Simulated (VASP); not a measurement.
Co:

```xyz
2
Lattice="2.3996 0.0000 0.0000 -1.1998 2.0781 0.0000 0.0000 0.0000 3.8657" Properties=species:S:1:pos:R:3 pbc="T T T"
Co    0.0000    1.3854    0.9664
Co    1.1998    0.6927    2.8993
```

Base run:

```yaml
Program: VASP 6.6.1
Functional: LDA
Potentials_or_basis: VASP PAW LDA potentials, release 64 (Co)
Cutoff: 600 eV
k_mesh: 15 × 15 × 8
Occupations: methfessel-paxton, width 0.01 eV
Spin: no spin polarisation
```

Its results: band gap on the k mesh zero (bands 9 and 10 overlap by 1.74 eV); pressure -2.1 GPa.

Task: After a change of settings the same cell gave: band gap on the k mesh zero (bands 9 and 10 overlap by 1.75 eV); pressure 2.1 GPa. Which change was it?
A. k mesh from 15 × 15 × 8 to 2 × 2 × 2; occupations from methfessel-paxton, width 0.01 eV to fermi-dirac, width 0.1 eV
B. occupations from methfessel-paxton, width 0.01 eV to gaussian, width 0.6 eV
C. occupations from methfessel-paxton, width 0.01 eV to methfessel-paxton, width 0.2 eV

Result: B.

Caveats: the run has no spin polarisation; so wide a smearing shifts energies and pressures (at least some runs).

Timing: 7 timed runs behind this (LDA single point; inputs of 2 atoms) needed 3.1 to 44 s of wall time each (median 34 s), on one MPI rank of various AMD EPYC and Intel Xeon processors. Launch command: `mpirun -np 1 vasp_std > vasp.out`. The hosts were shared with other jobs, which can slow a run.
